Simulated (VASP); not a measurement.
## Y: electric field gradients with PBE

The system is Y.

```
CELL_PARAMETERS angstrom
0.00000 3.58799 3.58799
3.58799 0.00000 3.58799
3.58799 3.58799 0.00000
ATOMIC_POSITIONS crystal
Y 0.00000 0.00000 0.00000
Y 0.25000 0.25000 0.25000
```

This isn't the form of Y at room conditions, which is hcp.

| Property | Result |
| --- | --- |
| Program | VASP 6.6.1 |
| Task | electric field gradients |
| Functional | PBE |
| Potentials or basis | VASP PAW PBE potentials, release 64 (Y_sv) |
| Cutoff | 520 eV |
| k mesh | 9 × 9 × 9, shifted |
| Occupations | fermi-dirac, width 0.05 eV |
| Spin | no spin polarisation |
| Dipole correction | no |
| Further INCAR settings | ALGO = Normal; EDIFF = 1e-08; NBANDS = 18; ISYM = 0 |

```json
{"Pressure": "-0.3 GPa", "Band gap on the k mesh": "zero (bands 11 and 12 overlap by 0.63 eV)", "Largest electric field gradient by atom": "under 0.05 V/Å² on every atom"}
```

Levels at points of the mesh, in eV from the Fermi level:
```tsv
k point	band 9	band 10	band 11	band 12	band 13	band 14
(0.50, 0.50, 0.50)	-1.79	-0.59	0.00	0.00	0.44	0.47
(0.50, 0.00, 0.00)	-1.79	-0.59	0.00	0.00	0.44	0.47
(0.00, 0.00, 0.50)	-1.79	-0.59	0.00	0.00	0.44	0.47
(0.00, 0.50, 0.00)	-1.79	-0.59	0.00	0.00	0.44	0.47
```

It took 31 min on 1 thread of Intel Xeon 8481C, on a shared host, peak memory 2 GiB.
